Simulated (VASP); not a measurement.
**Ni2OsI: single point with PBE**

Crystal: Ni2OsI.

```
CELL_PARAMETERS angstrom
6.45133 0.00000 0.00000
0.00000 3.95637 0.00000
0.00003 0.00000 6.67050
ATOMIC_POSITIONS crystal
Ni 0.53302 0.00000 0.74363
Ni 0.99824 0.50000 0.75634
Ni 0.53302 0.00000 0.25638
Ni 0.99824 0.50000 0.24366
I 0.17386 0.00000 0.50000
I 0.35700 0.50000 0.00000
Os 0.68091 0.50000 0.50000
Os 0.85072 0.00000 0.00000
```

```yaml
Program: VASP 6.6.1
Task: single point
Functional: PBE
Potentials_or_basis: VASP PAW PBE potentials, release 64 (Ni, I, Os)
Cutoff: 600 eV
k_mesh: 5 × 9 × 5
Occupations: fermi-dirac, width 0.1 eV
Spin: no spin polarisation
Dipole_correction: no
Further_INCAR_settings: ALGO = Normal; EDIFF = 1e-06; NBANDS = 45
```

| Quantity | Value |
| --- | --- |
| Pressure | -16.5 GPa |
| Largest force | 1.622 eV/Å |
| Band gap on the k mesh | zero (bands 35 and 36 overlap by 0.28 eV) |

Forces in eV/Å, atoms in the order of the input:
```
Ni   1.524  0.000 -0.554
Ni  -1.521  0.000  0.554
Ni   1.524  0.000  0.554
Ni  -1.521  0.000 -0.554
I   -0.019  0.000  0.000
I    0.026  0.000  0.000
Os   0.673  0.000  0.000
Os  -0.685  0.000  0.000
```

Stress tensor (GPa, compression positive):
```
-12.34   0.00   0.00
  0.00 -16.65   0.00
  0.00   0.00 -20.40
```

Levels at points of the mesh, in eV from the Fermi level:
| k point | band 32 | band 33 | band 34 | band 35 | band 36 | band 37 | band 38 | band 39 |
| --- | --- | --- | --- | --- | --- | --- | --- | --- |
| (0.00, 0.00, 0.00) | -0.55 | -0.38 | -0.25 | -0.11 | 0.00 | 0.02 | 0.30 | 0.33 |

Wall time 16 min on 1 thread of Intel(R) Xeon(R) Platinum 8488C (Sapphire Rapids), with other jobs on the host, peak memory 0.68 GiB.

Caveat: the stress differs along the axes, from -20 to -12 GPa; spin-orbit coupling is left out, which moves the levels of the heavy elements; the run has no spin polarisation; forces of over 1 eV/Å act on the atoms, so gaps and moduli don't describe the material at rest. Spin polarisation is off, so any magnetic state and its effect on volume and gap are missing.
